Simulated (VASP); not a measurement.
Runs of VASP 6.6.1 on Mo. The structure is that of space group Im-3m (No. 229), or close to it. The cells are those of the table. 

```tsv
task	cell	k mesh	gap on the mesh (eV)	pressure (GPa)	relaxed volume (Å³/atom)
single point	a = 2.711 Å, angles 109.5°, 1 atom	18 × 18 × 18	none	0.6	-
relaxation of cell and atoms	relaxed from a = 2.743 Å, angles 109.5°, 1 atom	8 × 8 × 8	none	-0.3	(a)
relaxation of cell and atoms	relaxed from a = 2.713 Å, angles 109.5°, 1 atom	18 × 18 × 18	none	0.0	15.37
single point	a = 2.713 Å, angles 109.5°, 1 atom	8 × 8 × 8	none	0.6	-
single point	a = 2.743 Å, angles 109.5°, 1 atom	8 × 8 × 8	none	-7.9	-
```

Alike in all rows: level PBE+D3(BJ); potentials or basis VASP PAW PBE potentials, release 64 (Mo_sv); no spin polarisation; cutoff (eV) 500; smearing gaussian 0.1 eV.

Q: Estimate the missing entries.

A: (a) 15.42.

Caveats: the cell stands under tension (at least some runs).

A k mesh can miss the band edges, and the runs leave out spin-orbit coupling on Mo.

A gap of «none» marks levels without a gap at the run's occupations.

Wall-clock times: PBE+D3(BJ) single point (3 runs), 4.7 to 20 s each; PBE+D3(BJ) cell relaxation (2 runs), 11 to 20 s each. They ran on one MPI rank of Intel Xeon Platinum 8259CL (Skylake/Cascade Lake). The times give a sense of scale, and aren't a controlled comparison. The hosts were shared with other jobs.
